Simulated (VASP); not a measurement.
Write the native input for VASP 6.6.1 that does the following.

```yaml
Task: relaxation of cell and atoms
Functional: PBE
Potentials_or_basis: VASP PAW PBE potentials, release 64 (Er_3, O), 4f in core
Cutoff: 600 eV
k_mesh: 14 × 14 × 14
Occupations: gaussian, width 0.1 eV
Spin: no spin polarisation
Dipole_correction: no
Mended: yes
Further_INCAR_settings: ALGO = Normal; EDIFF = 1e-07; IBRION = 2; EDIFFG = -0.01; NSW = 100; ISIF = 3
```

The structure of Er2O lies in POSCAR:

```
Er2O
1.0
    0.0000000000      3.0075719155      3.0075719155
    3.0075719155      0.0000000000      3.0075719155
    3.0075719155      3.0075719155      0.0000000000
Er O
2 1
Direct
    0.7500000000      0.7500000000      0.7500000000
    0.2500000000      0.2500000000      0.2500000000
    0.5000000000      0.5000000000      0.5000000000
```

The cell was built from a structure type or drawn by symmetry, and may not be a known phase.

The input as run:

INCAR

```
SYSTEM = Er2O
PREC = Accurate ; ENCUT = 600
EDIFF = 1E-7 ; ISMEAR = 0
SIGMA = 0.1 ; LREAL = .False.
LASPH = .True. ; NELM = 200
ALGO = Normal ; ISIF = 3
LWAVE = .False. ; LCHARG = .False.
GGA = PE ; IBRION = 2
NSW = 100 ; EDIFFG = -0.01
GGA_COMPAT = .False. ; NELMIN = 4
LMAXMIX = 6
```

KPOINTS

```
regular mesh
0
Gamma
  14 14 14
  0 0 0
```

Potentials or basis: VASP PAW PBE potentials, release 64 (Er_3, O), 4f in core.

Run with:

```bash
$ cat potpaw_PBE.64/Er_3/POTCAR potpaw_PBE.64/O/POTCAR > POTCAR
$ mpirun -np 1 vasp_std > vasp.out
```

It gave:

| Quantity | Value |
| --- | --- |
| Relaxed volume | 18.18 Å³/atom |
| Relaxed cell | a = 4.256 Å, b = 4.256 Å, c = 4.256 Å, α = 60.00°, β = 60.00°, γ = 60.00° |
| Space group after relaxing (to 0.1 Å) | Fm-3m (No. 225) |
| Energy gained by relaxing | 0.0 meV/atom |
| Ionic steps | 2 |
| Pressure after relaxing | 0.0 GPa |
| Band gap on the k mesh | zero (bands 12 and 13 overlap by 2.35 eV) |

Caveat: spin-orbit coupling is left out, which moves the levels of the heavy elements; the 4f electrons are frozen in the core, so they carry no moment and show no levels; the run has no spin polarisation.

It took 2.8 min on 1 thread of Intel(R) Xeon(R) Platinum 8375C CPU @ 2.90GHz (Ice Lake) (shared host), peak memory 0.28 GiB.
